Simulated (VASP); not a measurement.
Write the native input for VASP 6.6.1 that does the following.

```
Task                   : single point
Functional             : PBE
Potentials or basis    : VASP PAW PBE potentials, release 64 (Nb_sv, P)
Cutoff                 : 520 eV
k mesh                 : 10 × 10 × 10
Occupations            : fermi-dirac, width 0.02 eV
Spin                   : no spin polarisation
Dipole correction      : no
Further INCAR settings : ALGO = Normal; EDIFF = 1e-07; NBANDS = 26
```

The structure of NbP lies in POSCAR:

```
NbP
1.0
   -1.6691837428      1.6691837428      5.7320230935
    1.6691837428     -1.6691837428      5.7320230935
    1.6691837428      1.6691837428     -5.7320230935
Nb P
2 2
Direct
    0.7498223615      0.7498223615      0.0000000000
    0.4998223615      0.9998223615      0.5000000000
    0.3328062135      0.3328062135      0.0000000000
    0.0828062135      0.5828062135      0.5000000000
```

The input as run:

INCAR

```
ALGO = Normal
EDIFF = 1E-7
ENCUT = 520
GGA = PE
ISIF = 2
ISMEAR = -1
LASPH = True
LCHARG = False
LREAL = False
LWAVE = False
NBANDS = 26
NELM = 60
PREC = Accurate
SIGMA = 0.02
```

KPOINTS

```
k-points
0
Gamma
  10 10 10
```

Potentials or basis: VASP PAW PBE potentials, release 64 (Nb_sv, P).

Launch:

```bash
$ cat potpaw_PBE.64/Nb_sv/POTCAR potpaw_PBE.64/P/POTCAR > POTCAR
$ mpirun -np 1 vasp_std > vasp.out
```

Results of the run:

The pressure is 0.1 GPa and the largest force is 0.016 eV/Å. The band gap on the k mesh is zero (bands 18 and 19 overlap by 0.16 eV).

It took 8.7 min on 1 thread of Oxide Virtual Turin-like Processor (shared host), peak memory 0.36 GiB.
